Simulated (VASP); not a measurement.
# Ga10SiO18 (a cell with a defect) in VASP: a series of runs

Ga10SiO18 (a cell with a defect) is run at these levels: LDA; tasks: single point.

All numbers are computed with VASP 6.6.1; they aren't measurements. Logs are shortened: lines on timing, memory, paths and dates and some standing lists are left out, and cuts for length are marked.

**1. The cell of the first run**

The cell holds a defect, 29 atoms: a = 9.250 Å, b = 5.877 Å, c = 6.416 Å, α = 103.29°, β = 103.90°, γ = 90.00°.

**2. Single point, LDA**

File INCAR:

```
SYSTEM = Ga10SiO18
  PREC = Accurate
  ENCUT = 520
  EDIFF = 1E-6
  ISMEAR = -1
  SIGMA = 0.01
  LREAL = .False.
  LASPH = .True.
  NELM = 120
  ALGO = Normal
  ISIF = 2
  LWAVE = .False.
  LCHARG = .True.
  GGA = CA
  LELF = .True.
  LVHAR = .True.
  NELECT = 244.0
  NBANDS = 141
  GGA_COMPAT = .False.
```

File KPOINTS:

```
Automatic mesh
0
Gamma
  1 1 1
  0.25 0.25 0.25
```

File POSCAR:

```
Ga10SiO18
1.0
    0.0000000000      9.2496621800      0.0000000000
   -1.3977182400      0.0000000000      5.7085775500
    6.2279771500     -1.5416103600      0.0067278600
Si Ga O
1 10 18
Direct
    0.1212602600      0.6865387800      0.6919545700
    0.2268331800      0.3289465200      0.3365452200
    0.2960800900      0.2039855700      0.8249579300
    0.0307285200      0.7992672000      0.1786569200
    0.5506340500      0.3187653100      0.3226255500
    0.6381088500      0.1948867400      0.8082706800
    0.3691358200      0.7875805700      0.1875852600
    0.7721223900      0.6777053000      0.6846510300
    0.8874625300      0.3220675500      0.3130051700
    0.9739157700      0.1954358400      0.8163874500
    0.6927598700      0.7978763300      0.1837655500
    0.1658534700      0.7372680100     -0.0043177400
    0.1620818900      0.2592740900      1.0066199100
    0.2398001400      0.4417733200      0.6618172300
    0.0601282500      0.5842986800      0.3669423900
    0.0543168600      0.1139571300      0.3206028500
    0.2391033100      0.8964343800      0.6761695700
    0.5033285400      0.7540657800      0.0234187000
    0.4961217400      0.2459657300      0.9780700300
    0.6300118100      0.4183013700      0.6429433100
    0.3852778300      0.5378964700      0.3222971100
    0.3841552000      0.1042962800      0.3430164400
    0.6407943900      0.9070013200      0.6367915200
    0.8353748900      0.7435992000      0.0128618400
    0.8371871000      0.2586432100      0.9886316600
    0.9557325800      0.4402831300      0.6585678900
    0.7333807700      0.5605152300      0.3421056600
    0.7261525100      0.1159760300      0.3135389800
    0.9623721000      0.8675118100      0.6889339800
```

Potentials or basis: VASP PAW LDA potentials, release 64 (Si, Ga_d, O).

Run with:

```sh
> cat potpaw_LDA.64/Si/POTCAR potpaw_LDA.64/Ga_d/POTCAR potpaw_LDA.64/O/POTCAR > POTCAR
> mpirun -np 1 vasp_std > vasp.out
```

OUTCAR:

```text
SYSTEM = Ga10SiO18
   PREC = Accurate
   ENCUT = 520
   EDIFF = 1E-6
   ISMEAR = -1
   LREAL = .False.
   LASPH = .True.
   NELM = 120
   ISIF = 2
   GGA = CA
   NELECT = 244.0

 ion  position               nearest neighbor table
   1  0.121  0.687  0.692-  17 1.68  14 1.81  29 1.81  12 1.84  15 1.97  26 2.05
   2  0.227  0.329  0.337-  21 1.94  22 1.96  13 2.00  16 2.00  14 2.01  15 2.16
   3  0.296  0.204  0.825-  17 1.85  19 1.86  13 1.88  14 1.93
   4  0.031  0.799  0.179-  24 1.85  16 1.85  12 1.89  15 1.92
   5  0.551  0.319  0.323-  20 1.96  21 2.00  28 2.02  22 2.04  19 2.09  27 2.17
   6  0.638  0.195  0.808-  23 1.80  20 1.86  19 1.88  25 1.91
   7  0.369  0.788  0.188-  18 1.79  21 1.86  22 1.89  12 1.96
   8  0.772  0.678  0.685-  23 1.84  20 1.94  24 1.99  29 2.07  27 2.09  26 2.21
   9  0.887  0.322  0.313-  28 1.92  25 1.97  16 1.97  27 2.01  26 2.10  15 2.13
  10  0.974  0.195  0.816-  13 1.85  25 1.86  29 1.90  26 1.93
  11  0.693  0.798  0.184-  18 1.79  28 1.86  24 1.89  27 1.89
  12  0.166  0.737  0.996-   1 1.84   4 1.89   7 1.96
  13  0.162  0.259  0.007-  10 1.85   3 1.88   2 2.00
  14  0.240  0.442  0.662-   1 1.81   3 1.93   2 2.01
  15  0.060  0.584  0.367-   4 1.92   1 1.97   9 2.13   2 2.16
  16  0.054  0.114  0.321-   4 1.85   9 1.97   2 2.00
  17  0.239  0.896  0.676-   1 1.68   3 1.85
  18  0.503  0.754  0.023-  11 1.79   7 1.79
  19  0.496  0.246  0.978-   3 1.86   6 1.88   5 2.09
  20  0.630  0.418  0.643-   6 1.86   8 1.94   5 1.96
  21  0.385  0.538  0.322-   7 1.86   2 1.94   5 2.00
  22  0.384  0.104  0.343-   7 1.89   2 1.96   5 2.04
  23  0.641  0.907  0.637-   6 1.80   8 1.84
  24  0.835  0.744  0.013-   4 1.85  11 1.89   8 1.99
  25  0.837  0.259  0.989-  10 1.86   6 1.91   9 1.97
  26  0.956  0.440  0.659-  10 1.93   1 2.05   9 2.10   8 2.21
  27  0.733  0.561  0.342-  11 1.89   9 2.01   8 2.09   5 2.17
  28  0.726  0.116  0.314-  11 1.86   9 1.92   5 2.02
  29  0.962  0.868  0.689-   1 1.81  10 1.90   8 2.07

  LATTYP: Found a triclinic cell.
 ALAT       =     5.8771994966
 B/A-ratio  =     1.6412011407
 C/A-ratio  =     2.7541529852
 COS(alpha) =     0.0064926560
 COS(beta)  =     0.5439765005
 COS(gamma) =     0.7621873503

  Lattice vectors:

 A1 = (   1.3977182400,   0.0000000000,  -5.7085775500)
 A2 = (   7.6256953900,  -1.5416103600,  -5.7018496900)
 A3 = (  -9.6605178200,  -6.1664414600, -11.4306108200)

Analysis of symmetry for initial positions (statically):
=====================================================================
 Subroutine PRICEL returns:
 Original cell was already a primitive cell.

 Routine SETGRP: Setting up the symmetry group for a
 triclinic supercell.

 Subroutine GETGRP returns: Found  1 space group operations
 (whereof  1 operations were pure point group operations)
 out of a pool of  2 trial point group operations.

The static configuration has the point symmetry C_1 .

Analysis of symmetry for dynamics (positions and initial velocities):
=====================================================================
 Subroutine PRICEL returns:
 Original cell was already a primitive cell.

 Routine SETGRP: Setting up the symmetry group for a
 triclinic supercell.

 Subroutine GETGRP returns: Found  1 space group operations
 (whereof  1 operations were pure point group operations)
 out of a pool of  2 trial point group operations.

The dynamic configuration has the point symmetry C_1 .

 Subroutine INISYM returns: Found  1 space group operations
 (whereof  1 operations are pure point group operations),
 and found     1 'primitive' translations

----------------------------------------------------------------------------------------

                                     Primitive cell

  volume of cell :     328.9392

  direct lattice vectors                    reciprocal lattice vectors
     0.000000000  9.249662180  0.000000000     0.026753887  0.108112056  0.006550563
    -1.397718240  0.000000000  5.708577550    -0.000189185  0.000000000  0.175128666
     6.227977150 -1.541610360  0.006727860     0.160523321  0.000000000  0.039303377

  length of vectors
     9.249662180  5.877199497  6.415941641     0.111565663  0.175128768  0.165264914

  position of ions in fractional coordinates (direct lattice)
     0.121260260  0.686538780  0.691954570
     0.226833180  0.328946520  0.336545220
     0.296080090  0.203985570  0.824957930
     0.030728520  0.799267200  0.178656920
     0.550634050  0.318765310  0.322625550
     0.638108850  0.194886740  0.808270680
[... 21 lines left out ...]
     0.726152510  0.115976030  0.313538980
     0.962372100  0.867511810  0.688933980

  ion indices of the primitive-cell ions
   primitive index   ion index
                 1           1
                 2           2
                 3           3
                 4           4
                 5           5
                 6           6
[... 21 lines left out ...]
                28          28
                29          29

----------------------------------------------------------------------------------------

 KPOINTS: Automatic mesh

Automatic generation of k-mesh.
 Grid dimensions read from file:
 generate k-points for:    1    1    1

 Generating k-lattice:

  Cartesian coordinates                     Fractional coordinates (reciprocal lattice)
     0.026753887  0.108112056  0.006550563     1.000000000  0.000000000  0.000000000
    -0.000189185  0.000000000  0.175128666     0.000000000  1.000000000  0.000000000
     0.160523321  0.000000000  0.039303377     0.000000000 -0.000000000  1.000000000

  Length of vectors
     0.111565663  0.175128768  0.165264914

  Shift w.r.t. Gamma in fractional coordinates (k-lattice)
     0.250000000  0.250000000  0.250000000

 Subroutine IBZKPT returns following result:
 ===========================================

 Found      1 irreducible k-points:

 Following reciprocal coordinates:
            Coordinates               Weight
  0.250000  0.250000  0.250000      2.000000
   k-points           NKPTS =      1   k-points in BZ     NKDIM =      1   number of bands    NBANDS=    141
   number of dos      NEDOS =    301   number of ions     NIONS =     29
   total plane-waves  NPLWV = 161280
   dimension x,y,z NGX =    70 NGY =   48 NGZ =   48
   dimension x,y,z NGXF=   140 NGYF=   96 NGZF=   96
   ions per type =               1  10  18
   NGX,Y,Z   is equivalent  to a cutoff of  12.58, 13.58, 12.44 a.u.
   NGXF,Y,Z  is equivalent  to a cutoff of  25.16, 27.16, 24.87 a.u.
 SYSTEM =  Ga10SiO18
   PREC   = accura    normal or accurate (medium, high low for compatibility)
   ISTART =      0    job   : 0-new  1-cont  2-samecut
   ICHARG =      2    charge: 1-file 2-atom 10-const
   ISPIN  =      1    spin polarized calculation?
   LNONCOLLINEAR =      F non collinear calculations
   LSORBIT =      F    spin-orbit coupling
   LASPH  =      T    aspherical Exc in radial PAW
   ENCUT  =  520.0 eV  38.22 Ry    6.18 a.u.  17.20 10.93 11.93*2*pi/ulx,y,z
   NELM   =    120;   NELMIN=  2; NELMDL= -5     # of ELM steps
   EDIFF  = 0.1E-05   stopping-criterion for ELM
   LREAL  =      F    real-space projection
   EDIFFG = 0.1E-04   stopping-criterion for IOM
   NSW    =      0    number of steps for IOM
   IBRION =     -1    ionic relax: 0-MD 1-quasi-New 2-CG
   NFREE  =      0    steps in history (QN), initial steepest desc. (CG)
   ISIF   =      2    stress and relaxation
   ISYM   =      2    0-nonsym 1-usesym 2-fastsym
   POTIM  = 0.5000    time-step for ionic-motion
   TEBEG  =    0.0;   TEEND  =   0.0 temperature during run
   PSTRESS=    0.0 pullay stress
   NELECT =     244.0000    total number of electrons
   NUPDOWN=      -1.0000    fix difference up-down
   EMIN   =  10.00;   EMAX   =-10.00  energy-range for DOS
   EFERMI =   0.00;   METHOD = LEGACY
   ISMEAR =    -1;   SIGMA  =   0.01  broadening in eV -4-tet -1-fermi 0-gaus
   EFERMI_NEDOS =   21; number of points for ismear=-14 and -15
   IALGO  =     38    algorithm
   IMIX   =      4    mixing-type and parameters
     AMIX     =   0.40;   BMIX     =  1.00
     AMIX_MAG =   1.60;   BMIX_MAG =  1.00
  volume/ion in A,a.u.               =      11.34        76.54
  Fermi-wavevector in a.u.,A,eV,Ry     =   1.481948  2.800475 29.880695  2.196169
  Thomas-Fermi vector in A             =   2.595795
   LORBIT       =      0    0 simple, 1 ext, 2 COOP (PROOUT), +10 PAW based schemes
   GGA     = CA    functional components
   LHFCALC =     F    Hartree Fock is set to
   AEXX    =    0.0000 exact exchange contribution
   IVDW    =     0    specifies the selected vdW correction
   LEPSILON=     F    determine dielectric tensor
   LRPA    =     F    only Hartree local field effects (RPA)
 non-spin polarized calculation
  energy-cutoff  :      520.00
  volume of cell :      328.94
 maximum number of plane-waves:      8866
 NGX is ok and might be reduce to    70
   NGX = 35   NGY = 21   NGZ = 23

 number of electron     244.0000000 magnetization

 Free energy of the ion-electron system (eV)
  ---------------------------------------------------
  ext. energy  EPLUGINS =         0.00000000
  ---------------------------------------------------
  free energy    TOTEN  =      -190.98192887 eV

  energy without entropy =     -190.98192887  energy(sigma->0) =     -190.98192887

 E-fermi :   3.3777     XC(G=0): -11.6258

 val. band max:        3.0971556141   @ k =   0.2500   0.2500   0.2500
 cond. band min:       6.6229656302   @ k =   0.2500   0.2500   0.2500
 fundamental gap:      3.5258100161
 Fermi energy:         3.3776666144

 k-point     1 :       0.2500    0.2500    0.2500
  band No.  band energies     occupation
      1     -15.9830      2.00000
      2     -15.3599      2.00000
      3     -15.1232      2.00000
      4     -14.9050      2.00000
      5     -14.8187      2.00000
      6     -14.6673      2.00000
[... 126 lines left out ...]
    133       9.8880      0.00000
    134      10.2634      0.00000
 [bands above 134 left out]

------------------------ aborting loop because EDIFF is reached ----------------------------------------

  FORCE on cell =-STRESS in cart. coord.  units (eV):
  Direction    XX          YY          ZZ          XY          YZ          ZX
  --------------------------------------------------------------------------------------
  -------------------------------------------------------------------------------------
  Total       -5.0253532     -4.4936913     -7.2211997     -0.1362940      1.0026205     -0.7168161
  in kB      -24.4771885    -21.8876014    -35.1725859     -0.6638526      4.8835037     -3.4914248
  external PRESSURE =     -27.1791253 kB  Pullay stress =       0.0000000 kB

 VOLUME and BASIS-vectors are now :
 -----------------------------------------------------------------------------
  energy-cutoff  :      520.00
  volume of cell :      328.94
      direct lattice vectors                 reciprocal lattice vectors
     0.000000000  9.249662180  0.000000000     0.026753887  0.108112056  0.006550563
    -1.397718240  0.000000000  5.708577550    -0.000189185  0.000000000  0.175128666
     6.227977150 -1.541610360  0.006727860     0.160523321  0.000000000  0.039303377

 POSITION                                       TOTAL-FORCE (eV/Angst)
 -----------------------------------------------------------------------------------
      3.34989      0.05489      3.92382         0.007200      0.033286      0.013146
      1.63622      1.57931      1.88008        -0.031644      0.046226     -0.032420
      4.85270      1.46688      1.17002         0.030202     -0.080743     -0.009702
     -0.00448      0.00881      4.56388        -0.059902     -0.022036      0.008485
      1.56376      4.59582      1.82187         0.066025     -0.018718      0.016292
      4.76149      4.65625      1.11796        -0.043793      0.090867      0.022451
[... 21 lines left out ...]
      1.79061      6.23331      0.66417        -0.173014     -0.003610      0.048821
      3.07813      7.83955      4.95689         0.174875      0.015537     -0.021342
 -----------------------------------------------------------------------------------
    total drift:                               -0.001593      0.000022      0.002590

  FREE ENERGIE OF THE ION-ELECTRON SYSTEM (eV)
  ---------------------------------------------------
  free  energy   TOTEN  =      -190.9819288703 eV

  energy  without entropy=     -190.9819288703  energy(sigma->0) =     -190.98192887
```

Wall time 1.9 min (1 thread of Intel Xeon 8259CL, shared host); peak memory 0.3 GiB.

What came out:

- Free energy: -190.9819 eV
- Largest force: 0.474 eV/Å

Forces on the atoms (eV/Å):
```
Si   0.007  0.033  0.013
Ga  -0.032  0.046 -0.032
Ga   0.030 -0.081 -0.010
Ga  -0.060 -0.022  0.008
Ga   0.066 -0.019  0.016
Ga  -0.044  0.091  0.022
Ga  -0.057  0.051 -0.037
Ga  -0.041 -0.074  0.023
Ga  -0.032 -0.052 -0.033
Ga   0.131  0.006  0.031
Ga  -0.063 -0.014 -0.002
O    0.080 -0.034  0.051
O   -0.103  0.013 -0.054
O   -0.070 -0.182 -0.125
O    0.040  0.006 -0.023
O   -0.181  0.011  0.058
O    0.181 -0.252  0.155
O    0.461 -0.007  0.110
O   -0.059 -0.015 -0.036
O   -0.074  0.206 -0.119
O   -0.173 -0.019 -0.166
O   -0.244  0.005  0.066
O    0.205  0.242  0.096
O    0.072  0.024  0.045
O   -0.047  0.005 -0.062
O   -0.063  0.004 -0.006
O    0.067  0.015 -0.019
O   -0.173 -0.004  0.049
O    0.175  0.016 -0.021
```

Levels at points of the mesh, in eV from the Fermi level:
```
           k point  band 119  band 120  band 121  band 122  band 123  band 124  band 125  band 126
(0.25, 0.25, 0.25)     -0.79     -0.70     -0.43     -0.28      3.25      3.96      4.34      4.71
```

Caveat: the k points lie up to 1.10 Å⁻¹ apart, too coarse for converged energies, forces and pressures; the cell carries a net charge on a neutralising background, which shifts energy and pressure; the cell is charged against a uniform background, so pressure and absolute levels hang on convention.

**3. Single point, LDA**

File INCAR:

```
  PREC = Accurate
  ENCUT = 520
  EDIFF = 1E-6
  ISMEAR = -1
  SIGMA = 0.01
  LREAL = False
  LASPH = True
  NELM = 120
  ALGO = Normal
  ISIF = 2
  LWAVE = False
  LCHARG = False
  GGA = CA
  NBANDS = 141
  NELECT = 244.0
  GGA_COMPAT = False
```

KPOINTS is that of step 2.

File POSCAR:

```
Ga10SiO18
1.0
    0.0000000000      9.2496621800      0.0000000000
   -1.3977182400      0.0000000000      5.7085775500
    6.2279771500     -1.5416103600      0.0067278600
Si Ga O
1 10 18
Direct
    0.3658338700      0.7196468600      0.7864051800
    0.2136746600      0.3242376700      0.2928866500
    0.3054251800      0.2226855800      0.8271476400
    0.0442168300      0.7861657200      0.1519083900
    0.5549734300      0.3191230600      0.3275229700
    0.6371632100      0.1754656900      0.8155953200
    0.3697228200      0.8079379700      0.2488715500
    0.7732724600      0.6720274200      0.6759957800
    0.8954593800      0.3228510200      0.3159900400
    0.9536338700      0.1934363500      0.7907521300
    0.7068408900      0.7939111300      0.1774586900
    0.2026540400      0.7582822600      0.0110718100
    0.1544649900      0.2438293300      0.9650094300
    0.2992683200      0.4544337200      0.6687951400
    0.0613937300      0.5479237700      0.3051544500
    0.0649060900      0.1022000900      0.3185048600
    0.2908451800      0.9129318300      0.6635360300
    0.4887515000      0.7558932300      0.0247509600
    0.4986086100      0.2563320800      0.9934305600
    0.6280238400      0.3988366100      0.6479786300
    0.3879231000      0.5354596600      0.3311196700
    0.3875316200      0.1220565000      0.3455681800
    0.5922196500      0.8593663600      0.6899982800
    0.8422144500      0.7408626400      0.0038552300
    0.8321016100      0.2517356500      0.9934888300
    0.9273631100      0.4228859100      0.6315238200
    0.7129402400      0.5604134300      0.3284040200
    0.7158370800      0.1059469700      0.2949419100
    0.9003341700      0.8982898000      0.6342106200
```

Potentials or basis: VASP PAW LDA potentials, release 64 (Si, Ga_d, O).

Run with:

```sh
> cat potpaw_LDA.64/Si/POTCAR potpaw_LDA.64/Ga_d/POTCAR potpaw_LDA.64/O/POTCAR > POTCAR
> mpirun -np 1 vasp_std > vasp.out
```

It took 2.1 min on 1 thread of Intel Xeon 8259CL, shared host; peak memory 0.3 GiB.

Results (log left out):

- Free energy: -189.0923 eV
- Largest force: 0.387 eV/Å

Forces in eV/Å, atoms in the order of the input:
```
Si  -0.029 -0.031 -0.021
Ga  -0.017 -0.005  0.010
Ga  -0.038  0.026 -0.026
Ga   0.032 -0.026 -0.015
Ga   0.009  0.009  0.026
Ga   0.059  0.008  0.077
Ga  -0.166  0.000 -0.043
Ga  -0.004  0.038 -0.012
Ga  -0.011  0.002 -0.011
Ga   0.025 -0.042  0.022
Ga  -0.016 -0.024  0.020
O    0.375  0.061  0.076
O   -0.022  0.051  0.008
O    0.154  0.073 -0.056
O   -0.196  0.063 -0.180
O   -0.271  0.035  0.073
O    0.288  0.153  0.170
O    0.099 -0.089  0.052
O   -0.065 -0.025 -0.067
O   -0.092  0.123 -0.089
O   -0.089 -0.028 -0.064
O   -0.180  0.006  0.011
O    0.139  0.157  0.109
O    0.048 -0.019  0.040
O   -0.070 -0.015 -0.059
O   -0.082 -0.227 -0.182
O    0.064 -0.006 -0.010
O   -0.141 -0.005  0.031
O    0.197 -0.264  0.111
```

Levels at points of the mesh, in eV from the Fermi level:
| k point | band 119 | band 120 | band 121 | band 122 | band 123 | band 124 | band 125 | band 126 |
| --- | --- | --- | --- | --- | --- | --- | --- | --- |
| (0.25, 0.25, 0.25) | -0.86 | -0.75 | -0.58 | -0.27 | 3.15 | 3.88 | 4.29 | 4.47 |

Caveat: the k points lie up to 1.10 Å⁻¹ apart, too coarse for converged energies, forces and pressures; the cell carries a net charge on a neutralising background, which shifts energy and pressure; the cell is charged against a uniform background, so pressure and absolute levels hang on convention.
